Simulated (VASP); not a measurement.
PrAl3Mo2: single point with PBE

PrAl3Mo2:

```xyz
6
Lattice="5.5336 0.0000 0.0000 -2.7668 4.7923 0.0000 0.0000 0.0000 4.3391" Properties=species:S:1:pos:R:3 pbc="T T T"
Pr    0.0000    0.0000    0.0000
Al    1.3834    2.3961    2.1695
Al    2.7668    0.0000    2.1695
Al   -1.3834    2.3961    2.1695
Mo    2.7668    1.5974    0.0000
Mo    0.0000    3.1949    0.0000
```

The cell was generated, and may not be a known phase.

- Program: VASP 6.6.1
- Task: single point
- Functional: PBE
- Potentials or basis: VASP PAW PBE potentials, release 64 (Pr_3, Al, Mo_sv), 4f in core
- Cutoff: 500 eV
- k mesh: 6 × 6 × 10
- Occupations: gaussian, width 0.1 eV
- Spin: no spin polarisation
- Dipole correction: no
- Further INCAR settings: ALGO = Normal; EDIFF = 1e-06; NBANDS = 33

The pressure is 0.1 GPa and the band gap on the k mesh is zero (bands 24 and 25 overlap by 0.75 eV).

Stress tensor (GPa, compression positive):
```
0.05 0.00 0.00
0.00 0.05 0.00
0.00 0.00 0.14
```

Levels at points of the mesh, in eV from the Fermi level:
| k point | band 21 | band 22 | band 23 | band 24 | band 25 | band 26 | band 27 | band 28 |
| --- | --- | --- | --- | --- | --- | --- | --- | --- |
| (0.00, 0.00, 0.00) | -1.68 | -0.63 | -0.63 | -0.33 | -0.16 | 0.08 | 0.08 | 1.56 |
| (0.50, 0.00, 0.00) | -1.61 | -1.39 | -1.04 | -0.22 | 0.26 | 1.22 | 1.48 | 2.76 |
| (0.00, 0.00, 0.50) | -1.52 | -0.95 | -0.34 | -0.28 | -0.28 | 0.79 | 0.79 | 1.82 |
| (0.50, 0.00, 0.50) | -0.78 | -0.71 | -0.54 | -0.52 | -0.39 | 1.03 | 1.14 | 1.41 |

Wall time 90 s on 1 thread of Intel(R) Xeon(R) Platinum 8559C (Emerald Rapids) (shared host), peak memory 0.3 GiB.

Caveat: spin-orbit coupling is left out, which moves the levels of the heavy elements; the 4f electrons are frozen in the core, so they carry no moment and show no levels. Spin polarisation is off, so any magnetic state and its effect on volume and gap are missing.
